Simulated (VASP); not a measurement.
The system is MnO.

```xyz
2
Lattice="0.0000 2.2220 2.2220 2.2220 0.0000 2.2220 2.2220 2.2220 0.0000" Properties=species:S:1:pos:R:3 pbc="T T T"
Mn    0.0000    0.0000    0.0000
O     2.2220    2.2220    2.2220
```

Base run:

| Item | Value |
| --- | --- |
| Program | VASP 6.6.1 |
| Functional | PBE |
| Potentials or basis | VASP PAW PBE potentials, release 64 (Mn_pv, O) |
| Cutoff | 600 eV |
| k mesh | 8 × 8 × 8 |
| Occupations | gaussian, width 0.05 eV |
| Spin | collinear spin, ferromagnetic start |
| Starting moments | [5.0, 0.0] μB |

Its results: pressure 1.1 GPa; net moment 4.82 μB per cell; site moments Mn +4.37; O +0.21 μB.

Q: The run is repeated on the same cell with these changes: functional from PBE to PBE-based global hybrid with 35 % exact exchange; cutoff from 600 eV to 520 eV; moments at the start from [5.0, 0.0] to [4.7, 0.0]. What comes out?

A: Pressure 0.5 GPa; net moment 5.00 μB per cell; site moments Mn +4.61; O +0.19 μB.

Caveats: a cell with one magnetic atom can't hold antiferromagnetic order, which such compounds often take; the PAW data sets were made with another functional, which shifts forces and pressure a little (at least some runs).

Cost: of two timed runs behind this (inputs of 2 atoms), the shorter needed 47 s of wall time and the longer 89 min, on 1 to 4 MPI ranks of Intel Xeon (Emerald Rapids) or Intel Xeon Platinum 8375C (Ice Lake). Among them: PBE single point, 47 s on one MPI rank. Launch command of the longer: `mpirun -np 4 vasp_std > vasp.out`. The hosts were shared with other jobs, which can slow a run.
